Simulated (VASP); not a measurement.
# Ir2Rh3 in VASP: further runs

Runs on Ir2Rh3. Level: PBE. Tasks: single point, relaxation of cell and atoms.

Program: VASP 6.6.1. These are calculated values, not measurements. Logs are shortened: lines on timing, memory, paths and dates and some standing lists are left out, and cuts for length are marked.

## (1) The cell of the first run

The typed cell holds 10 atoms: a = 2.731 Å, b = 2.731 Å, c = 22.125 Å, α = 90.02°, β = 89.97°, γ = 119.98°.

## (2) Single point, PBE

INCAR

```
SYSTEM = Ir2Rh3
PREC = Accurate ; ENCUT = 500
EDIFF = 1E-6 ; ISMEAR = 0
SIGMA = 0.2 ; LREAL = .FALSE.
LASPH = .TRUE. ; NELM = 300
ALGO = All ; ISIF = 2
LWAVE = .FALSE. ; LCHARG = .FALSE.
GGA = PE ; NBANDS = 74
GGA_COMPAT = .FALSE. ; ISEARCH = 1
KPAR = 4
```

KPOINTS

```
regular mesh
0
G
  12 12 1
  0 0 0
```

POSCAR

```
Ir2Rh3
1.0
    2.7305360256      0.0004277223      0.0008503236
   -1.3649079666      2.3652783197     -0.0006696549
    0.0049953141     -0.0015958589     22.1246144964
Ir Rh
4 6
Direct
    0.3311869986      0.6661721010      0.0000053431
    0.6660876723      0.3329971651      0.2996322108
    0.6687836790      0.3339610613      0.4999918271
    0.6684623397      0.3338126361      0.7003647031
    0.3344086578      0.6671814404      0.7997440849
    0.3312970199      0.6657861936      0.2002577004
    0.3344433081      0.6670926116      0.3998867513
    0.3356181379      0.6674046535      0.6001088230
    0.6658300770      0.3332558351      0.9005022527
    0.6638821098      0.3323363021      0.0995063037
```

Potentials or basis: VASP PAW PBE potentials, release 64 (Ir, Rh_pv).

Command:

```bash
> cat potpaw_PBE.64/Ir/POTCAR potpaw_PBE.64/Rh_pv/POTCAR > POTCAR
> mpirun -np 4 vasp_std > vasp.out
```

OUTCAR:

```text
SYSTEM = Ir2Rh3
   PREC = Accurate
   ENCUT = 500
   EDIFF = 1E-6
   ISMEAR = 0
   LREAL = .FALSE.
   LASPH = .TRUE.
   NELM = 300
   ISIF = 2
   GGA = PE

 ion  position               nearest neighbor table
   1  0.331  0.666  0.000-   9 2.71  10 2.71  10 2.71   9 2.71  10 2.71   9 2.71
   2  0.666  0.333  0.300-   6 2.70   6 2.71   6 2.71   7 2.72   7 2.72   7 2.72
   3  0.669  0.334  0.500-   7 2.72   8 2.72   7 2.72   8 2.72   8 2.72   7 2.72
   4  0.668  0.334  0.700-   5 2.71   5 2.71   5 2.71   8 2.72   8 2.72   8 2.72
   5  0.334  0.667  0.800-   4 2.71   4 2.71   4 2.71   9 2.73   9 2.73   9 2.73
   6  0.331  0.666  0.200-   2 2.70   2 2.71   2 2.71  10 2.73  10 2.73  10 2.73
   7  0.334  0.667  0.400-   3 2.72   3 2.72   2 2.72   3 2.72   2 2.72   2 2.72
   8  0.336  0.667  0.600-   3 2.72   3 2.72   3 2.72   4 2.72   4 2.72   4 2.72
   9  0.666  0.333  0.901-   1 2.71   1 2.71   1 2.71   5 2.73   5 2.73   5 2.73
  10  0.664  0.332  0.100-   1 2.71   1 2.71   1 2.71   6 2.73   6 2.73   6 2.73

  LATTYP: Found a triclinic cell.
 ALAT       =     2.7305361915
 B/A-ratio  =     1.0001131831
 C/A-ratio  =     8.1026632010
 COS(alpha) =     0.0004205414
 COS(beta)  =     0.0005371822
 COS(gamma) =     0.4996759115

  Lattice vectors:

 A1 = (  -2.7305360256,  -0.0004277223,  -0.0008503236)
 A2 = (  -1.3649079666,   2.3652783197,  -0.0006696549)
 A3 = (  -0.0049953141,   0.0015958589, -22.1246144964)

Analysis of symmetry for initial positions (statically):
=====================================================================
 Subroutine PRICEL returns:
 Original cell was already a primitive cell.

 Routine SETGRP: Setting up the symmetry group for a
 triclinic supercell.

 Subroutine GETGRP returns: Found  1 space group operations
 (whereof  1 operations were pure point group operations)
 out of a pool of  2 trial point group operations.

The static configuration has the point symmetry C_1 .

Analysis of symmetry for dynamics (positions and initial velocities):
=====================================================================
 Subroutine PRICEL returns:
 Original cell was already a primitive cell.

 Routine SETGRP: Setting up the symmetry group for a
 triclinic supercell.

 Subroutine GETGRP returns: Found  1 space group operations
 (whereof  1 operations were pure point group operations)
 out of a pool of  2 trial point group operations.

The dynamic configuration has the point symmetry C_1 .

 Subroutine INISYM returns: Found  1 space group operations
 (whereof  1 operations are pure point group operations),
 and found     1 'primitive' translations

----------------------------------------------------------------------------------------

                                     Primitive cell

  volume of cell :     142.9042

  direct lattice vectors                    reciprocal lattice vectors
     2.730536026  0.000427722  0.000850324     0.366195378  0.211316757 -0.000067438
    -1.364907967  2.365278320 -0.000669655    -0.000066230  0.422745017  0.000030508
     0.004995314 -0.001595859 22.124614496    -0.000014076  0.000004674  0.045198531

  length of vectors
     2.730536192  2.730845242 22.124615118     0.422792894  0.422745023  0.045198534

  position of ions in fractional coordinates (direct lattice)
     0.331186999  0.666172101  0.000005343
     0.666087672  0.332997165  0.299632211
     0.668783679  0.333961061  0.499991827
     0.668462340  0.333812636  0.700364703
     0.334408658  0.667181440  0.799744085
     0.331297020  0.665786194  0.200257700
     0.334443308  0.667092612  0.399886751
     0.335618138  0.667404654  0.600108823
     0.665830077  0.333255835  0.900502253
     0.663882110  0.332336302  0.099506304

  ion indices of the primitive-cell ions
   primitive index   ion index
                 1           1
                 2           2
                 3           3
                 4           4
                 5           5
                 6           6
                 7           7
                 8           8
                 9           9
                10          10

----------------------------------------------------------------------------------------

 KPOINTS: regular mesh

Automatic generation of k-mesh.
 Grid dimensions read from file:
 generate k-points for:   12   12    1

 Generating k-lattice:

  Cartesian coordinates                     Fractional coordinates (reciprocal lattice)
     0.030516282  0.017609730 -0.000005620     0.083333333  0.000000000 -0.000000000
    -0.000005519  0.035228751  0.000002542    -0.000000000  0.083333333  0.000000000
    -0.000014076  0.000004674  0.045198531    -0.000000000  0.000000000  1.000000000

  Length of vectors
     0.035232741  0.035228752  0.045198534

  Shift w.r.t. Gamma in fractional coordinates (k-lattice)
     0.000000000  0.000000000  0.000000000

 Subroutine IBZKPT returns following result:
 ===========================================

 Found     74 irreducible k-points:

 Following reciprocal coordinates:
            Coordinates               Weight
  0.000000  0.000000  0.000000      1.000000
  0.083333  0.000000  0.000000      2.000000
  0.166667 -0.000000  0.000000      2.000000
  0.250000 -0.000000  0.000000      2.000000
  0.333333  0.000000  0.000000      2.000000
  0.416667 -0.000000  0.000000      2.000000
[... 16 lines left out ...]
  0.250000  0.166667  0.000000      2.000000
  0.333333  0.166667  0.000000      2.000000
 [... further k-points ...]
   k-points           NKPTS =     74   k-points in BZ     NKDIM =     74   number of bands    NBANDS=     74
   number of dos      NEDOS =    301   number of ions     NIONS =     10
   total plane-waves  NPLWV =  64800
   dimension x,y,z NGX =    20 NGY =   20 NGZ =  162
   dimension x,y,z NGXF=    40 NGYF=   40 NGZF=  324
   ions per type =               4   6
   NGX,Y,Z   is equivalent  to a cutoff of  12.18, 12.18, 12.17 a.u.
   NGXF,Y,Z  is equivalent  to a cutoff of  24.35, 24.35, 24.35 a.u.
 SYSTEM =  Ir2Rh3
   PREC   = accura    normal or accurate (medium, high low for compatibility)
   ISTART =      0    job   : 0-new  1-cont  2-samecut
   ICHARG =      2    charge: 1-file 2-atom 10-const
   ISPIN  =      1    spin polarized calculation?
   LNONCOLLINEAR =      F non collinear calculations
   LSORBIT =      F    spin-orbit coupling
   LASPH  =      T    aspherical Exc in radial PAW
   ENCUT  =  500.0 eV  36.75 Ry    6.06 a.u.   4.98  4.98 40.34*2*pi/ulx,y,z
   NELM   =    300;   NELMIN=  2; NELMDL= -5     # of ELM steps
   EDIFF  = 0.1E-05   stopping-criterion for ELM
   LREAL  =      F    real-space projection
   EDIFFG = 0.1E-04   stopping-criterion for IOM
   NSW    =      0    number of steps for IOM
   IBRION =     -1    ionic relax: 0-MD 1-quasi-New 2-CG
   NFREE  =      0    steps in history (QN), initial steepest desc. (CG)
   ISIF   =      2    stress and relaxation
   ISYM   =      2    0-nonsym 1-usesym 2-fastsym
   POTIM  = 0.5000    time-step for ionic-motion
   TEBEG  =    0.0;   TEEND  =   0.0 temperature during run
   PSTRESS=    0.0 pullay stress
   NELECT =     126.0000    total number of electrons
   NUPDOWN=      -1.0000    fix difference up-down
   EMIN   =  10.00;   EMAX   =-10.00  energy-range for DOS
   EFERMI =   0.00;   METHOD = LEGACY
   ISMEAR =     0;   SIGMA  =   0.20  broadening in eV -4-tet -1-fermi 0-gaus
   EFERMI_NEDOS =   21; number of points for ismear=-14 and -15
   IALGO  =     58    algorithm
   IMIX   =      4    mixing-type and parameters
     AMIX     =   0.40;   BMIX     =  1.00
     AMIX_MAG =   1.60;   BMIX_MAG =  1.00
  volume/ion in A,a.u.               =      14.29        96.44
  Fermi-wavevector in a.u.,A,eV,Ry     =   1.569820  2.966530 33.529330  2.464336
  Thomas-Fermi vector in A             =   2.671646
   LORBIT       =      0    0 simple, 1 ext, 2 COOP (PROOUT), +10 PAW based schemes
   GGA     = PE    functional components
   LHFCALC =     F    Hartree Fock is set to
   AEXX    =    0.0000 exact exchange contribution
   IVDW    =     0    specifies the selected vdW correction
   LEPSILON=     F    determine dielectric tensor
   LRPA    =     F    only Hartree local field effects (RPA)
 non-spin polarized calculation
 Gauss-broadening in eV      SIGMA  =   0.20
  energy-cutoff  :      500.00
  volume of cell :      142.90
 maximum number of plane-waves:      3681
   NGX =  9   NGY =  9   NGZ = 81

 number of electron     126.0000019 magnetization

 Free energy of the ion-electron system (eV)
  ---------------------------------------------------
  ext. energy  EPLUGINS =         0.00000000
  ---------------------------------------------------
  free energy    TOTEN  =       -78.74927227 eV

  energy without entropy =      -78.42818266  energy(sigma->0) =      -78.58872746

 E-fermi :  10.8732     XC(G=0): -13.8453

 val. band max:       10.8719586297   @ k =   0.0833   0.0000   0.0000
 cond. band min:      10.8748984575   @ k =  -0.0833   0.0833  -0.0000
 fundamental gap:      0.0029398278
 Fermi energy:        10.8732289696

 k-point     1 :       0.0000    0.0000    0.0000
  band No.  band energies     occupation
      1     -36.0823      2.00000
      2     -36.0693      2.00000
      3     -36.0386      2.00000
      4     -36.0333      2.00000
      5     -35.7707      2.00000
      6     -35.7579      2.00000
[... 66 lines left out ...]
     73      11.0832      0.13728
     74      11.0966      0.11357

 k-point     2 :       0.0833    0.0000    0.0000
  band No.  band energies     occupation
      1     -36.0743      2.00000
      2     -36.0614      2.00000
      3     -36.0341      2.00000
      4     -36.0291      2.00000
      5     -35.7760      2.00000
      6     -35.7631      2.00000
[... 66 lines left out ...]
     73      11.1675      0.03746
     74      11.1837      0.02816

 k-point     3 :       0.1667   -0.0000    0.0000
  band No.  band energies     occupation
      1     -36.0531      2.00000
      2     -36.0402      2.00000
      3     -36.0217      2.00000
      4     -36.0175      2.00000
      5     -35.8200      2.00000
      6     -35.8172      2.00000
[... 1606 lines left out ...]
     73      12.4722      0.00000
     74      13.6777      0.00000

 k-point    24 :       0.3333    0.1667    0.0000
  band No.  band energies     occupation
      1     -36.1144      2.00000
      2     -36.1115      2.00000
      3     -36.0748      2.00000
      4     -36.0617      2.00000
      5     -36.0501      2.00000
      6     -36.0372      2.00000
[... 66 lines left out ...]
     73      14.0058      0.00000
     74      15.1640      0.00000

 [... further k-points ...]
[... 5 lines left out ...]
  --------------------------------------------------------------------------------------
  -------------------------------------------------------------------------------------
  Total        0.2767015      0.1826037      0.2322846     -0.0457706      0.0101515     -0.0369773
  in kB        3.1022509      2.0472693      2.6042697     -0.5131587      0.1138142     -0.4145721
  external PRESSURE =       2.5845966 kB  Pullay stress =       0.0000000 kB

 VOLUME and BASIS-vectors are now :
 -----------------------------------------------------------------------------
  energy-cutoff  :      500.00
  volume of cell :      142.90
      direct lattice vectors                 reciprocal lattice vectors
     2.730536026  0.000427722  0.000850324     0.366195378  0.211316757 -0.000067438
    -1.364907967  2.365278320 -0.000669655    -0.000066230  0.422745017  0.000030508
     0.004995314 -0.001595859 22.124614496    -0.000014076  0.000004674  0.045198531

 POSITION                                       TOTAL-FORCE (eV/Angst)
 -----------------------------------------------------------------------------------
     -0.00495      1.57582     -0.00005         0.004602      0.000024      0.005136
      1.36576      0.78744      6.62959        -0.000330     -0.000684      0.006718
      1.37281      0.78940     11.06247        -0.003170     -0.000467      0.000586
      1.37314      0.78873     15.49564        -0.000622      0.001851     -0.007762
      0.00647      1.57694     17.69387        -0.003327     -0.001432      0.014677
     -0.00312      1.57459      4.43046         0.003625      0.003139     -0.021667
      0.00469      1.57736      8.84718        -0.002317     -0.001510     -0.005465
      0.00847      1.57778     13.27701        -0.002217     -0.001443      0.002253
      1.36771      0.78709     19.92361         0.000117     -0.001155     -0.012640
      1.35964      0.78619      2.20188         0.003639      0.001678      0.018164
 -----------------------------------------------------------------------------------
    total drift:                               -0.000947      0.000730     -0.001293

  FREE ENERGIE OF THE ION-ELECTRON SYSTEM (eV)
  ---------------------------------------------------
  free  energy   TOTEN  =       -78.7492722699 eV

  energy  without entropy=      -78.4281829731  energy(sigma->0) =      -78.58872762
```

Wall time 41 min (4 MPI ranks of Intel Xeon Platinum 8375C at 2.90GHz (Ice Lake), shared host); peak memory 1.3 GiB.

Results:

```
Free energy            : -78.7493 eV
Pressure               : 0.3 GPa
Largest force          : 0.022 eV/Å
Band gap on the k mesh : zero (bands 63 and 64 overlap by 2.13 eV)
```

Forces on the atoms (eV/Å):
```
Ir   0.005  0.000  0.005
Ir   0.000 -0.001  0.007
Ir  -0.003  0.000  0.001
Ir  -0.001  0.002 -0.008
Rh  -0.003 -0.001  0.015
Rh   0.004  0.003 -0.022
Rh  -0.002 -0.002 -0.005
Rh  -0.002 -0.001  0.002
Rh   0.000 -0.001 -0.013
Rh   0.004  0.002  0.018
```

Caveat: spin-orbit coupling is left out, which moves the levels of the heavy elements.

## (3) Single point, PBE

This run uses another cell than the first one, of 13.82 Å³/atom.

INCAR

```
SYSTEM = Ir2Rh3
  ALGO = Normal
  EDIFF = 1E-6
  ENCUT = 520
  GGA = PE
  ISIF = 2
  ISMEAR = 0
  LASPH = .TRUE.
  LCHARG = .TRUE.
  LELF = .TRUE.
  LREAL = .FALSE.
  LVHAR = .TRUE.
  LWAVE = .FALSE.
  NBANDS = 74
  NELM = 100
  PREC = Accurate
  SIGMA = 0.1
```

KPOINTS

```
k-points
0
G
  6 6 1
  0 0 0
```

POSCAR

```
Ir2Rh3
1.0
    2.7178109600      0.0000000000      0.0000000000
   -1.3589054800      2.3536933300      0.0000000000
    0.0000000000      0.0000000000     21.6116800700
Ir Rh
4 6
Direct
    0.3333333300      0.6666666700      0.0000000000
    0.6666666700      0.3333333300      0.3000000000
    0.6666666700      0.3333333300      0.5000000000
    0.6666666700      0.3333333300      0.7000000000
    0.3333333300      0.6666666700      0.8000000000
    0.3333333300      0.6666666700      0.2000000000
    0.3333333300      0.6666666700      0.4000000000
    0.3333333300      0.6666666700      0.6000000000
    0.6666666700      0.3333333300      0.9000000000
    0.6666666700      0.3333333300      0.1000000000
```

Potentials or basis: VASP PAW PBE potentials, release 64 (Ir, Rh_pv).

Command:

```bash
> cat potpaw_PBE.64/Ir/POTCAR potpaw_PBE.64/Rh_pv/POTCAR > POTCAR
> mpirun -np 1 vasp_std > vasp.out
```

Wall time 89 s (1 thread of Intel Xeon 6975P-C (Granite Rapids), shared host); peak memory 0.27 GiB.

The run converged. Its results:

| Quantity | Value |
| --- | --- |
| Free energy | -78.2999 eV |
| Pressure | 11.0 GPa |
| Largest force | 0.186 eV/Å |
| Band gap on the k mesh | zero (bands 63 and 64 overlap by 2.13 eV) |

Forces on the atoms (eV/Å):
```
Ir   0.000  0.000  0.000
Ir   0.000  0.000 -0.186
Ir   0.000  0.000  0.000
Ir   0.000  0.000  0.186
Rh   0.000  0.000 -0.169
Rh   0.000  0.000  0.169
Rh   0.000  0.000  0.024
Rh   0.000  0.000 -0.024
Rh   0.000  0.000  0.159
Rh   0.000  0.000 -0.159
```

Stress tensor (GPa, compression positive):
```
10.41  0.00  0.00
 0.00 10.41  0.00
 0.00  0.00 12.12
```

Levels at points of the mesh, in eV from the Fermi level:
```
           k point  band 64  band 65  band 66  band 67  band 68  band 69
(0.00, 0.00, 0.00)    -0.87    -0.87    -0.74    -0.74    -0.18    -0.18
(0.50, 0.00, 0.00)     0.90     1.25     1.26     1.26     1.29     1.35
```

Caveat: the k points lie up to 0.44 Å⁻¹ apart, too coarse for converged energies and pressures of a metal; spin-orbit coupling is left out, which moves the levels of the heavy elements.

## (4) Single point, PBE

INCAR

```
PREC = Accurate ; ENCUT = 520
EDIFF = 1E-6 ; ISMEAR = 0
SIGMA = 0.1 ; LREAL = F
LASPH = T ; NELM = 60
ALGO = Normal ; ISIF = 2
LWAVE = F ; LCHARG = F
GGA = PE ; NBANDS = 74
```

KPOINTS

```
Automatic mesh
0
Gamma
  6 6 1
```

POSCAR

```
Ir2Rh3
1.0
    2.7461957583      0.0000000000      0.0000000000
   -1.3730978791      2.3782752904      0.0000000000
    0.0000000000      0.0000000000     21.9057814692
Ir Rh
4 6
Direct
    0.3333333333      0.6666666667      0.0000000000
    0.6666666667      0.3333333333      0.2995403358
    0.6666666667      0.3333333333      0.5000000000
    0.6666666667      0.3333333333      0.7004596642
    0.3333333333      0.6666666667      0.7996746531
    0.3333333333      0.6666666667      0.2003253469
    0.3333333333      0.6666666667      0.3999095043
    0.3333333333      0.6666666667      0.6000904957
    0.6666666667      0.3333333333      0.9006256562
    0.6666666667      0.3333333333      0.0993743438
```

Command:

```bash
> cat potpaw_PBE.64/Ir/POTCAR potpaw_PBE.64/Rh_pv/POTCAR > POTCAR
> mpirun -np 1 vasp_std > vasp.out
```

Wall time 90 s (1 thread of Intel Xeon 6975P-C (Granite Rapids), shared host); peak memory 0.25 GiB.

Results (log left out):

```yaml
Free_energy: -78.4714 eV
Pressure: 0.1 GPa
Largest_force: 0.013 eV/Å
Band_gap_on_the_k_mesh: zero (bands 63 and 64 overlap by 2.02 eV)
```

Forces in eV/Å, atoms in the order of the input:
```
Ir   0.000  0.000  0.000
Ir   0.000  0.000 -0.013
Ir   0.000  0.000  0.000
Ir   0.000  0.000  0.013
Rh   0.000  0.000 -0.008
Rh   0.000  0.000  0.008
Rh   0.000  0.000  0.008
Rh   0.000  0.000 -0.008
Rh   0.000  0.000  0.005
Rh   0.000  0.000 -0.005
```

Stress tensor (GPa, compression positive):
```
0.12 0.00 0.00
0.00 0.12 0.00
0.00 0.00 0.21
```

Levels at points of the mesh, in eV from the Fermi level:
```
           k point  band 62  band 63  band 64  band 65  band 66  band 67  band 68  band 69  band 70  band 71
(0.00, 0.00, 0.00)    -1.03    -0.97    -0.80    -0.80    -0.72    -0.72    -0.18    -0.18     0.07     0.07
(0.50, 0.00, 0.00)     0.58     0.59     0.84     1.16     1.19     1.19     1.23     1.31     1.56     2.19
```

Caveat: the k points lie up to 0.44 Å⁻¹ apart, too coarse for converged energies and pressures of a metal; spin-orbit coupling is left out, which moves the levels of the heavy elements.

(Continued in part 2 of 2.)

The gap in the log of VASP goes by the Fermi energy; the results here count the filled bands.